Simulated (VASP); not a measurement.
# Mg3Cd2Te3 (P4/mmm) in VASP: single point with PBE

Aim: the single point of Mg3Cd2Te3 with PBE.

Everything below comes from runs of VASP 6.6.1. Logs are shortened: lines on timing, memory, paths and dates and some standing lists are left out, and cuts for length are marked.

### 1 The cell of the first run

Symmetry: P4/mmm, No. 123, tetragonal system. The conventional cell has a = 4.179 Å, b = 4.179 Å, c = 12.779 Å, α = 90.00°, β = 90.00°, γ = 90.00°. Within 3.8 Å of Mg (site symmetry 4mm) lie 5 Te at 2.89 to 2.96 Å. Mg (site symmetry 4/mmm) has 6 Te at 2.95 to 3.08 Å within 3.9 Å. Within 4.2 Å of Cd (site symmetry mmm) lie 8 Cd at 2.95 to 4.18 Å and 4 Te at 3.92 Å and 4 Mg at 4.07 Å. Within 4.0 Å of Te (site symmetry 4mm) lie 5 Mg at 2.96 to 3.08 Å and 4 Cd at 3.92 Å. Te (site symmetry 4/mmm) has 6 Mg at 2.89 to 2.95 Å within 3.8 Å.

### 2 Single point, PBE

File INCAR:

```
PREC = Accurate
ENCUT = 520
EDIFF = 1E-6
ISMEAR = 0
SIGMA = 0.1
LREAL = False
LASPH = True
NELM = 60
ALGO = Fast
ISIF = 2
LWAVE = False
LCHARG = True
GGA = PE
LELF = True
LVHAR = True
NBANDS = 34
```

File KPOINTS:

```
Automatic mesh
0
Gamma
  8 8 4
```

File POSCAR:

```
Mg3Cd2Te3
1.0
    4.1786206583      0.0000000000      0.0000000000
    0.0000000000      4.1786206583      0.0000000000
    0.0000000000      0.0000000000     12.7794015309
Mg Cd Te
3 2 3
Direct
    0.5000000000      0.5000000000      0.7734928140
    0.0000000000      0.0000000000      0.0000000000
    0.5000000000      0.5000000000      0.2265071860
    0.0000000000      0.5000000000      0.5000000000
    0.5000000000      0.0000000000      0.5000000000
    0.0000000000      0.0000000000      0.7591657416
    0.5000000000      0.5000000000      0.0000000000
    0.0000000000      0.0000000000      0.2408342584
```

Potentials or basis: VASP PAW PBE potentials, release 64 (Mg, Cd, Te).

Started as:

```sh
cat potpaw_PBE.64/Mg/POTCAR potpaw_PBE.64/Cd/POTCAR potpaw_PBE.64/Te/POTCAR > POTCAR
mpirun -np 1 vasp_std > vasp.out
```

OUTCAR:

```text
PREC = Accurate
   ENCUT = 520
   EDIFF = 1E-6
   ISMEAR = 0
   LREAL = False
   LASPH = True
   NELM = 60
   ISIF = 2
   GGA = PE

 ion  position               nearest neighbor table
   1  0.500  0.500  0.773-   7 2.89   6 2.96   6 2.96   6 2.96   6 2.96
   2  0.000  0.000  0.000-   7 2.95   7 2.95   7 2.95   7 2.95   8 3.08   6 3.08
   3  0.500  0.500  0.227-   7 2.89   8 2.96   8 2.96   8 2.96   8 2.96
   4  0.000  0.500  0.500-   5 2.95   5 2.95   5 2.95   5 2.95
   5  0.500  0.000  0.500-   4 2.95   4 2.95   4 2.95   4 2.95
   6  0.000  0.000  0.759-   1 2.96   1 2.96   1 2.96   1 2.96   2 3.08
   7  0.500  0.500  0.000-   1 2.89   3 2.89   2 2.95   2 2.95   2 2.95   2 2.95
   8  0.000  0.000  0.241-   3 2.96   3 2.96   3 2.96   3 2.96   2 3.08

  LATTYP: Found a simple tetragonal cell.
 ALAT       =     4.1786206583
 C/A-ratio  =     3.0582822840

  Lattice vectors:

 A1 = (   4.1786206583,   0.0000000000,   0.0000000000)
 A2 = (   0.0000000000,   4.1786206583,   0.0000000000)
 A3 = (   0.0000000000,   0.0000000000,  12.7794015309)

Analysis of symmetry for initial positions (statically):
=====================================================================
 Subroutine PRICEL returns:
 Original cell was already a primitive cell.

 Routine SETGRP: Setting up the symmetry group for a
 simple tetragonal supercell.

 Subroutine GETGRP returns: Found 16 space group operations
 (whereof 16 operations were pure point group operations)
 out of a pool of 16 trial point group operations.

The static configuration has the point symmetry D_4h.

Analysis of symmetry for dynamics (positions and initial velocities):
=====================================================================
 Subroutine PRICEL returns:
 Original cell was already a primitive cell.

 Routine SETGRP: Setting up the symmetry group for a
 simple tetragonal supercell.

 Subroutine GETGRP returns: Found 16 space group operations
 (whereof 16 operations were pure point group operations)
 out of a pool of 16 trial point group operations.

The dynamic configuration has the point symmetry D_4h.

 Subroutine INISYM returns: Found 16 space group operations
 (whereof 16 operations are pure point group operations),
 and found     1 'primitive' translations

----------------------------------------------------------------------------------------

                                     Primitive cell

  volume of cell :     223.1395

  direct lattice vectors                    reciprocal lattice vectors
     4.178620658  0.000000000  0.000000000     0.239313420  0.000000000  0.000000000
     0.000000000  4.178620658  0.000000000     0.000000000  0.239313420  0.000000000
     0.000000000  0.000000000 12.779401531     0.000000000  0.000000000  0.078250926

  length of vectors
     4.178620658  4.178620658 12.779401531     0.239313420  0.239313420  0.078250926

  position of ions in fractional coordinates (direct lattice)
     0.500000000  0.500000000  0.773492814
     0.000000000  0.000000000  0.000000000
     0.500000000  0.500000000  0.226507186
     0.000000000  0.500000000  0.500000000
     0.500000000  0.000000000  0.500000000
     0.000000000  0.000000000  0.759165742
     0.500000000  0.500000000  0.000000000
     0.000000000  0.000000000  0.240834258

  ion indices of the primitive-cell ions
   primitive index   ion index
                 1           1
                 2           2
                 3           3
                 4           4
                 5           5
                 6           6
                 7           7
                 8           8

----------------------------------------------------------------------------------------

 KPOINTS: Automatic mesh

Automatic generation of k-mesh.
 Grid dimensions read from file:
 generate k-points for:    8    8    4

 Generating k-lattice:

  Cartesian coordinates                     Fractional coordinates (reciprocal lattice)
     0.029914177  0.000000000  0.000000000     0.125000000  0.000000000  0.000000000
     0.000000000  0.029914177  0.000000000     0.000000000  0.125000000  0.000000000
     0.000000000  0.000000000  0.019562731     0.000000000  0.000000000  0.250000000

  Length of vectors
     0.029914177  0.029914177  0.019562731

  Shift w.r.t. Gamma in fractional coordinates (k-lattice)
     0.000000000  0.000000000  0.000000000

 Subroutine IBZKPT returns following result:
 ===========================================

 Found     45 irreducible k-points:

 Following reciprocal coordinates:
            Coordinates               Weight
  0.000000  0.000000  0.000000      1.000000
  0.125000  0.000000  0.000000      4.000000
  0.250000  0.000000  0.000000      4.000000
  0.375000  0.000000  0.000000      4.000000
  0.500000  0.000000  0.000000      2.000000
  0.125000  0.125000  0.000000      4.000000
[... 16 lines left out ...]
  0.375000  0.125000  0.250000     16.000000
  0.500000  0.125000  0.250000      8.000000
 [... further k-points ...]
   k-points           NKPTS =     45   k-points in BZ     NKDIM =     45   number of bands    NBANDS=     34
   number of dos      NEDOS =    301   number of ions     NIONS =      8
   total plane-waves  NPLWV =  98304
   dimension x,y,z NGX =    32 NGY =   32 NGZ =   96
   dimension x,y,z NGXF=    64 NGYF=   64 NGZF=  192
   ions per type =               3   2   3
   NGX,Y,Z   is equivalent  to a cutoff of  12.73, 12.73, 12.49 a.u.
   NGXF,Y,Z  is equivalent  to a cutoff of  25.46, 25.46, 24.98 a.u.
 SYSTEM =  unknown system
   PREC   = accura    normal or accurate (medium, high low for compatibility)
   ISTART =      0    job   : 0-new  1-cont  2-samecut
   ICHARG =      2    charge: 1-file 2-atom 10-const
   ISPIN  =      1    spin polarized calculation?
   LNONCOLLINEAR =      F non collinear calculations
   LSORBIT =      F    spin-orbit coupling
   LASPH  =      T    aspherical Exc in radial PAW
   ENCUT  =  520.0 eV  38.22 Ry    6.18 a.u.   7.77  7.77 23.76*2*pi/ulx,y,z
   NELM   =     60;   NELMIN=  2; NELMDL= -5     # of ELM steps
   EDIFF  = 0.1E-05   stopping-criterion for ELM
   LREAL  =      F    real-space projection
   EDIFFG = 0.1E-04   stopping-criterion for IOM
   NSW    =      0    number of steps for IOM
   IBRION =     -1    ionic relax: 0-MD 1-quasi-New 2-CG
   NFREE  =      0    steps in history (QN), initial steepest desc. (CG)
   ISIF   =      2    stress and relaxation
   ISYM   =      2    0-nonsym 1-usesym 2-fastsym
   POTIM  = 0.5000    time-step for ionic-motion
   TEBEG  =    0.0;   TEEND  =   0.0 temperature during run
   PSTRESS=    0.0 pullay stress
   NELECT =      48.0000    total number of electrons
   NUPDOWN=      -1.0000    fix difference up-down
   EMIN   =  10.00;   EMAX   =-10.00  energy-range for DOS
   EFERMI =   0.00;   METHOD = LEGACY
   ISMEAR =     0;   SIGMA  =   0.10  broadening in eV -4-tet -1-fermi 0-gaus
   EFERMI_NEDOS =   21; number of points for ismear=-14 and -15
   IALGO  =     68    algorithm
   IMIX   =      4    mixing-type and parameters
     AMIX     =   0.40;   BMIX     =  1.00
     AMIX_MAG =   1.60;   BMIX_MAG =  1.00
  volume/ion in A,a.u.               =      27.89       188.23
  Fermi-wavevector in a.u.,A,eV,Ry     =   0.980911  1.853654 13.091351  0.962187
  Thomas-Fermi vector in A             =   2.111878
   LORBIT       =      0    0 simple, 1 ext, 2 COOP (PROOUT), +10 PAW based schemes
   GGA     = PE    functional components
   LHFCALC =     F    Hartree Fock is set to
   AEXX    =    0.0000 exact exchange contribution
   IVDW    =     0    specifies the selected vdW correction
   LEPSILON=     F    determine dielectric tensor
   LRPA    =     F    only Hartree local field effects (RPA)
 non-spin polarized calculation
 RMM-DIIS sequential band-by-band and
 Gauss-broadening in eV      SIGMA  =   0.10
  energy-cutoff  :      520.00
  volume of cell :      223.14
 maximum number of plane-waves:      6044
 NGX is ok and might be reduce to    32

 number of electron      48.0000015 magnetization

 Free energy of the ion-electron system (eV)
  ---------------------------------------------------
  ext. energy  EPLUGINS =         0.00000000
  ---------------------------------------------------
  free energy    TOTEN  =       -19.44486449 eV

  energy without entropy =      -19.43887518  energy(sigma->0) =      -19.44186984

 E-fermi :   4.0335     XC(G=0):  -9.0367

 val. band max:        4.0094034578   @ k =   0.5000   0.3750   0.5000
 cond. band min:       4.0345181285   @ k =   0.2500   0.2500   0.2500
 fundamental gap:      0.0251146707
 Fermi energy:         4.0335091745

 k-point     1 :       0.0000    0.0000    0.0000
  band No.  band energies     occupation
      1      -8.1085      2.00000
      2      -7.5258      2.00000
      3      -7.1235      2.00000
      4      -5.2642      2.00000
      5      -5.0253      2.00000
      6      -4.9200      2.00000
[... 26 lines left out ...]
     33       8.7511      0.00000
     34       9.1701      0.00000

 k-point     2 :       0.1250    0.0000    0.0000
  band No.  band energies     occupation
      1      -8.0276      2.00000
      2      -7.4611      2.00000
      3      -7.0871      2.00000
      4      -5.2127      2.00000
      5      -4.9767      2.00000
      6      -4.8744      2.00000
[... 26 lines left out ...]
     33       8.7557      0.00000
     34       9.0250      0.00000

 k-point     3 :       0.2500    0.0000    0.0000
  band No.  band energies     occupation
      1      -7.8033      2.00000
      2      -7.2923      2.00000
      3      -7.0119      2.00000
      4      -5.0613      2.00000
      5      -4.8405      2.00000
      6      -4.7544      2.00000
[... 26 lines left out ...]
     33       8.8231      0.00000
     34       8.9728      0.00000

 k-point     4 :       0.3750    0.0000    0.0000
  band No.  band energies     occupation
      1      -7.5018      2.00000
      2      -7.1013      2.00000
      3      -6.9889      2.00000
      4      -4.8203      2.00000
      5      -4.6451      2.00000
      6      -4.6014      2.00000
[... 26 lines left out ...]
     33       8.3782      0.00000
     34       8.5849      0.00000

 k-point     5 :       0.5000    0.0000    0.0000
  band No.  band energies     occupation
      1      -7.3034      2.00000
      2      -7.0452      2.00000
      3      -7.0139      2.00000
      4      -4.5098      2.00000
      5      -4.5094      2.00000
      6      -4.4909      2.00000
[... 621 lines left out ...]
 k-point    22 :       0.2500    0.1250    0.2500
  band No.  band energies     occupation
      1      -7.7282      2.00000
      2      -7.2383      2.00000
      3      -6.9689      2.00000
      4      -5.0794      2.00000
      5      -4.7991      2.00000
      6      -4.6709      2.00000
[... 26 lines left out ...]
     33       8.3810      0.00000
     34       8.6223      0.00000

 k-point    23 :       0.3750    0.1250    0.2500
  band No.  band energies     occupation
      1      -7.4374      2.00000
      2      -7.0496      2.00000
      3      -6.9416      2.00000
      4      -4.9003      2.00000
      5      -4.6143      2.00000
      6      -4.5948      2.00000
[... 26 lines left out ...]
     33       8.2582      0.00000
     34       8.6253      0.00000

 k-point    24 :       0.5000    0.1250    0.2500
  band No.  band energies     occupation
      1      -7.2510      2.00000
      2      -6.9885      2.00000
      3      -6.9631      2.00000
      4      -4.6684      2.00000
      5      -4.6659      2.00000
      6      -4.5391      2.00000
[... 26 lines left out ...]
     33       8.1576      0.00000
     34       8.3924      0.00000

 [... further k-points ...]

------------------------ aborting loop because EDIFF is reached ----------------------------------------

  FORCE on cell =-STRESS in cart. coord.  units (eV):
  Direction    XX          YY          ZZ          XY          YZ          ZX
  --------------------------------------------------------------------------------------
  -------------------------------------------------------------------------------------
  Total        0.0419289      0.0419289      0.0003686      0.0000000      0.0000000      0.0000000
  in kB        0.3010561      0.3010561      0.0026464      0.0000000      0.0000000      0.0000000
  external PRESSURE =       0.2015862 kB  Pullay stress =       0.0000000 kB

 VOLUME and BASIS-vectors are now :
 -----------------------------------------------------------------------------
  energy-cutoff  :      520.00
  volume of cell :      223.14
      direct lattice vectors                 reciprocal lattice vectors
     4.178620658  0.000000000  0.000000000     0.239313420  0.000000000  0.000000000
     0.000000000  4.178620658  0.000000000     0.000000000  0.239313420  0.000000000
     0.000000000  0.000000000 12.779401531     0.000000000  0.000000000  0.078250926

 POSITION                                       TOTAL-FORCE (eV/Angst)
 -----------------------------------------------------------------------------------
      2.08931      2.08931      9.88478        -0.000000     -0.000000      0.000993
      0.00000      0.00000      0.00000         0.000000      0.000000      0.000000
      2.08931      2.08931      2.89463        -0.000000     -0.000000     -0.000993
      0.00000      2.08931      6.38970         0.000000      0.000000      0.000000
      2.08931      0.00000      6.38970         0.000000      0.000000      0.000000
      0.00000      0.00000      9.70168         0.000000      0.000000      0.004183
      2.08931      2.08931      0.00000         0.000000      0.000000      0.000000
      0.00000      0.00000      3.07772         0.000000      0.000000     -0.004183
 -----------------------------------------------------------------------------------
    total drift:                                0.000000     -0.000000     -0.000000

  FREE ENERGIE OF THE ION-ELECTRON SYSTEM (eV)
  ---------------------------------------------------
  free  energy   TOTEN  =       -19.4448644876 eV

  energy  without entropy=      -19.4388751847  energy(sigma->0) =      -19.44186984
```

Wall time 2.6 min (1 thread of AMD EPYC 9R45 (Zen 5), shared host); peak memory 0.48 GiB.

Results:

* Free energy: -19.4449 eV
* Pressure: 0.0 GPa
* Largest force: 0.004 eV/Å
* Band gap on the k mesh: zero (bands 24 and 25 overlap by 2.06 eV)

Forces on the atoms (eV/Å):
```
Mg   0.000  0.000  0.001
Mg   0.000  0.000  0.000
Mg   0.000  0.000 -0.001
Cd   0.000  0.000  0.000
Cd   0.000  0.000  0.000
Te   0.000  0.000  0.004
Te   0.000  0.000  0.000
Te   0.000  0.000 -0.004
```

Caveat: spin-orbit coupling is left out, which moves the levels of the heavy elements.

The gap in the log of VASP goes by the Fermi energy; the results here count the filled bands.